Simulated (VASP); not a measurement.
Input of a VASP 6.6.1 run:

Contents of INCAR:

```
SYSTEM = Ti2SiC2O2
PREC = Accurate ; ENCUT = 520
EDIFF = 1E-6 ; ISMEAR = 0
SIGMA = 0.04 ; LREAL = .False.
LASPH = .True. ; NELM = 120
ALGO = Normal ; ISIF = 2
LWAVE = .False. ; LCHARG = .False.
LDIPOL = .True. ; IDIPOL = 3
DIPOL = 0.5 0.5 0.503 ; GGA = PE
IVDW = 12 ; NBANDS = 33
GGA_COMPAT = .False. ; NELMDL = -8
```

The input KPOINTS:

```
regular mesh
0
Gamma
  12 12 1
  0 0 0
```

Contents of POSCAR:

```
Ti2SiC2O2
1.0
    3.0912745583      0.0000000000      0.0000000000
   -1.5456372792      2.6771222976      0.0000000000
    0.0000000000      0.0000000000     22.6000000000
Si C O Ti
1 2 2 2
Direct
    0.3333333333      0.6666666667      0.3376492575
    0.6666666667      0.3333333333      0.3372326479
    0.6666666667      0.3333333333      0.5685241140
    0.0000000000      0.0000000000      0.4726009670
    0.3333333333      0.6666666667      0.6644717304
    0.3333333333      0.6666666667      0.5115074410
    0.0000000000      0.0000000000      0.6257129573
```

Potentials or basis: VASP PAW PBE potentials, release 64 (Si, C, O, Ti_sv).

Launch:

```bash
$ cat potpaw_PBE.64/Si/POTCAR potpaw_PBE.64/C/POTCAR potpaw_PBE.64/O/POTCAR potpaw_PBE.64/Ti_sv/POTCAR > POTCAR
$ mpirun -np 1 vasp_std > vasp.out
```

Problem. What does it give for the dispersion energy per atom?

Solution. -0.229 eV.

Problem. Predict the band gap on the k mesh.

Solution. 0.08 eV (least direct gap 0.62 eV).

Problem. Predict the largest force.

Solution. 0.052 eV/Å.

Forces in eV/Å, atoms in the order of the input:
```
Si   0.000  0.000  0.002
C    0.000  0.000 -0.002
C    0.000  0.000 -0.001
O    0.000  0.000 -0.052
O    0.000  0.000  0.048
Ti   0.000  0.000  0.035
Ti   0.000  0.000 -0.030
```

Cost: the PBE+D3(BJ) single point behind this (7 atoms in its input) needed 10 min (wall time) on one MPI rank of Intel Xeon 8259CL. The host was shared with other jobs.
